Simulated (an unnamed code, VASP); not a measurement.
## Zr2N in VASP and in the unnamed code

The input POSCAR:

```
Zr2N
1.0
    5.4116920015      0.0641810053     -0.0105989888
    0.0641810053      5.3685145407      0.0170933839
   -0.0064768525      0.0104454613      3.3323188630
Zr N
4 2
Direct
    0.3053222183      0.2989288023      0.0078890123
    0.7103364472      0.6874281378     -0.0024307968
    0.8029136314      0.2149180654      0.5113314201
    0.2067698786      0.7950469328      0.4891571630
    0.0011679288      0.0049348488     -0.0003489199
    0.5006021249      0.5102645533      0.5057727432
```

The input INCAR.step1:

```
SYSTEM = Zr2N
  ALGO = Normal
  EDIFF = 1E-4
  ENCUT = 520
  GGA = PE
  ISMEAR = 0
  LASPH = .True.
  LCHARG = .False.
  LREAL = .False.
  LWAVE = .True.
  NBANDS = 38
  NELM = 100
  PREC = Accurate
  SIGMA = 0.1
```

The input INCAR.step2:

```
SYSTEM = Zr2N
  ALGO = Normal
  EDIFF = 1E-7
  ENCUT = 520
  ISIF = 2
  ISMEAR = 0
  ISTART = 1
  LASPH = .True.
  LCHARG = .False.
  LMIXTAU = .True.
  LREAL = .False.
  LWAVE = .False.
  METAGGA = R2SCAN
  NBANDS = 38
  NELM = 100
  PREC = Accurate
  SIGMA = 0.1
```

The input KPOINTS:

```
k-points
0
Gamma
  4 4 6
  0 0 0
```

Input for the unnamed code:

```yaml
crystal:
  lattice:
    - [5.4116920015, 0.0641810053, -0.0105989888]
    - [0.0641810053, 5.3685145407, 0.0170933839]
    - [-0.0064768525, 0.0104454613, 3.332318863]
  atoms:
    - { symbol: Zr, position: [0.3053222183, 0.2989288023, 0.0078890123] }
    - { symbol: Zr, position: [0.7103364472, 0.6874281378, -0.0024307968] }
    - { symbol: Zr, position: [0.8029136314, 0.2149180654, 0.5113314201] }
    - { symbol: Zr, position: [0.2067698786, 0.7950469328, 0.489157163] }
    - { symbol: "N", position: [0.0011679288, 0.0049348488, -0.0003489199] }
    - { symbol: "N", position: [0.5006021249, 0.5102645533, 0.5057727432] }
basis:
  ecutwfc: 500
kpoints:
  mp_grid: { grid: [4, 4, 6] }
hamiltonian:
  xc: r2scan
scf:
  occupations: { method: gaussian, width: 0.1 }
output:
  forces: true
  stress: true
  eigenvalues: true
```

Change from the starting cell: kmesh displaced: [4, 4, 6] Gamma-centred.

Alike in both runs: task single point; functional r2SCAN; k mesh 4 × 4 × 6; occupations gaussian, width 0.1 eV; no spin polarisation.

```csv
,VASP,unnamed code
version,VASP 6.6.1,unnamed code
potentials or method,"VASP PAW PBE potentials, release 64 (Zr_sv, N), cutoff 520 eV","scalar-relativistic, plane waves, PAW"
valence electrons in the cell,58,58
```

```tsv
	VASP	unnamed code	unnamed code less VASP
gap on the k mesh at the Fermi level (eV)	none	none	-
pressure (GPa)	1.0	0.8	-0.15
traceless stress, the component that is largest in VASP (GPa)	-3.47	-3.44	+0.031
rms of the force components (eV/Å)	0.564	0.561	-0.0030
```

VASP's potentials were made for PBE, not for r2SCAN. Atom by atom the forces differ by 0.005 eV/Å (rms over components). A gap of «none» marks a metal or a gap that the smearing closes.

Cost of the runs:

- unnamed code: 12 s of wall time on 1 thread of an AMD EPYC 9R45 (Zen 5), started by `dft run input.yaml --threads 1 --pin off --max-ram 2560MiB --backend cpu --events-out ev --progress --plain --runs-dir out`.

Each time is that of a single run on a shared host, so it is rough. A run may also have computed things that aren't shown. The unnamed code was a development build.
